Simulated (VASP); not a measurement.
A run of VASP 6.6.1 is set up as follows.

POSCAR

```
B48N47
1.0
    7.6229900000      0.0000000000      0.0000000000
    0.0000000000      8.8022710000      0.0000000000
    0.0000000000      0.0000000000      8.4065820000
B N
48 47
Direct
    0.9998200000      0.1669660000      0.0003550000
    0.9975030000      0.1670480000      0.4998020000
    0.3330960000      0.1666760000      0.0016570000
    0.3303160000      0.1640300000      0.5000140000
    0.1664700000      0.4167860000      0.0017580000
    0.1615180000      0.4126770000      0.4994760000
    0.0017320000      0.6669120000      0.9992150000
    0.0062360000      0.6672290000      0.4987490000
    0.6664210000      0.1675630000      0.0018300000
    0.6627030000      0.1721980000      0.5005150000
    0.5000430000      0.4183620000      0.0044120000
    0.4702410000      0.4251310000      0.5148900000
    0.3352380000      0.6676340000      0.0012740000
    0.3668540000      0.6047050000      0.5051860000
    0.1676120000      0.9166060000      0.9992670000
    0.1709140000      0.9147210000      0.4970250000
    0.8331360000      0.4173190000      0.0010500000
    0.8270700000      0.4188730000      0.5000350000
    0.6688120000      0.6681100000      0.9989410000
    0.6662460000      0.6726530000      0.4904170000
    0.5005960000      0.9170980000      0.9990100000
    0.4972700000      0.9175880000      0.4966180000
    0.8341640000      0.9172170000      0.9987890000
    0.8340490000      0.9181700000      0.4985740000
    0.1659460000      0.0840170000      0.2506830000
    0.1665300000      0.0814110000      0.7497460000
    0.9984270000      0.3348020000      0.2509290000
    0.9986340000      0.3327930000      0.7505630000
    0.5002230000      0.0849200000      0.2508820000
    0.4992310000      0.0822220000      0.7498890000
    0.3322710000      0.3343120000      0.2536540000
    0.3318270000      0.3308610000      0.7542490000
    0.1704520000      0.5837890000      0.2513120000
    0.1694310000      0.5813750000      0.7489200000
    0.0017910000      0.8343730000      0.2492000000
    0.0013830000      0.8324740000      0.7481600000
    0.8328270000      0.0856120000      0.2503480000
    0.8326180000      0.0827950000      0.7495370000
    0.6640080000      0.3379060000      0.2549720000
    0.6650180000      0.3316660000      0.7528560000
    0.5057180000      0.5940230000      0.2516790000
    0.5010490000      0.5797230000      0.7538390000
    0.3344220000      0.8372350000      0.2538580000
    0.3351200000      0.8296120000      0.7449650000
    0.8355160000      0.5853870000      0.2490070000
    0.8336340000      0.5829720000      0.7471760000
    0.6683980000      0.8367160000      0.2480350000
    0.6659910000      0.8325010000      0.7467080000
    0.9995330000      0.1683180000      0.1872660000
    0.9990680000      0.1658170000      0.6875920000
    0.3333760000      0.1677830000      0.1880050000
    0.3320410000      0.1647600000      0.6885670000
    0.1664300000      0.4172890000      0.1880320000
    0.1648810000      0.4143850000      0.6884760000
    0.0026890000      0.6675500000      0.1865730000
    0.0022980000      0.6657720000      0.6858030000
    0.6661510000      0.1695690000      0.1888430000
    0.6660330000      0.1663060000      0.6881780000
    0.4994540000      0.4219660000      0.1943470000
    0.4980980000      0.4112060000      0.6972000000
    0.3362760000      0.6691420000      0.1892050000
    0.3393120000      0.6597560000      0.6865110000
    0.1669170000      0.9182360000      0.1855460000
    0.1678060000      0.9146740000      0.6859640000
    0.8328220000      0.4188420000      0.1878590000
    0.8315720000      0.4163580000      0.6879420000
    0.6706240000      0.6705290000      0.1848240000
    0.6651310000      0.6648580000      0.6822480000
    0.5019720000      0.9188950000      0.1851800000
    0.5002510000      0.9160570000      0.6855650000
    0.8347960000      0.9188830000      0.1859800000
    0.8337870000      0.9160040000      0.6858580000
    0.1627080000      0.0833810000      0.4373450000
    0.1664400000      0.0833190000      0.9373120000
    0.9936290000      0.3332990000      0.4377510000
    0.9993700000      0.3335210000      0.9380700000
    0.5003780000      0.0865710000      0.4375250000
    0.4999280000      0.0838740000      0.9374960000
    0.3243560000      0.3259650000      0.4395190000
    0.3325850000      0.3332190000      0.9411430000
    0.1724610000      0.5779400000      0.4359950000
    0.1682740000      0.5832310000      0.9375710000
    0.0014440000      0.8333580000      0.4357440000
    0.0007390000      0.8333970000      0.9359620000
    0.8312580000      0.0858640000      0.4372030000
    0.8330360000      0.0837820000      0.9372560000
    0.6582720000      0.3419370000      0.4401820000
    0.6665830000      0.3336830000      0.9406300000
    0.5022330000      0.5837690000      0.9400500000
    0.3355390000      0.8444670000      0.4316720000
    0.3343270000      0.8328530000      0.9356110000
    0.8328800000      0.5852040000      0.4351900000
    0.8342810000      0.5838990000      0.9357480000
    0.6680620000      0.8369960000      0.4344550000
    0.6674630000      0.8337470000      0.9347860000
```

File INCAR.step1:

```
PREC = Accurate
ENCUT = 520
EDIFF = 1E-5
ISMEAR = -1
SIGMA = 0.05
LREAL = Auto
LASPH = True
NELM = 120
ALGO = Normal
ISIF = 2
LWAVE = True
LCHARG = False
NBANDS = 242
GGA = PE
NELECT = 380.0
ISYM = -1
GGA_COMPAT = False
```

The input INCAR.step2:

```
PREC = Accurate
ENCUT = 520
EDIFF = 1E-6
ISMEAR = -1
SIGMA = 0.05
LREAL = Auto
LASPH = True
NELM = 120
ALGO = Normal
ISIF = 2
LWAVE = False
LCHARG = False
GGA = PE
LHFCALC = True
HFSCREEN = 0.2079
PRECFOCK = Fast
NBANDS = 242
ISTART = 1
NELECT = 380.0
ISYM = -1
GGA_COMPAT = False
```

The input KPOINTS:

```
explicit points
1
Reciprocal
  0.25000000   0.25000000   0.25000000 1
```

Potentials or basis: VASP PAW PBE potentials, release 64 (B, N).

Command:

```sh
$ cat potpaw_PBE.64/B/POTCAR potpaw_PBE.64/N/POTCAR > POTCAR
$ cp INCAR.step1 INCAR
$ mpirun -np 1 vasp_std > vasp.out
$ cp INCAR.step2 INCAR
$ mpirun -np 1 vasp_std > vasp.out
```

(1) Predict the largest force.

Results:

(1) 0.245 eV/Å.

Caveat: the cell carries a net charge on a neutralising background, which shifts energy and pressure; the PAW data sets were made with another functional, which shifts forces and pressure a little.

The HSE06 single point behind this (95 atoms in its input) took 38 min of wall time on one MPI rank of AMD EPYC 7R43 (Zen 3). The host was shared with other jobs.
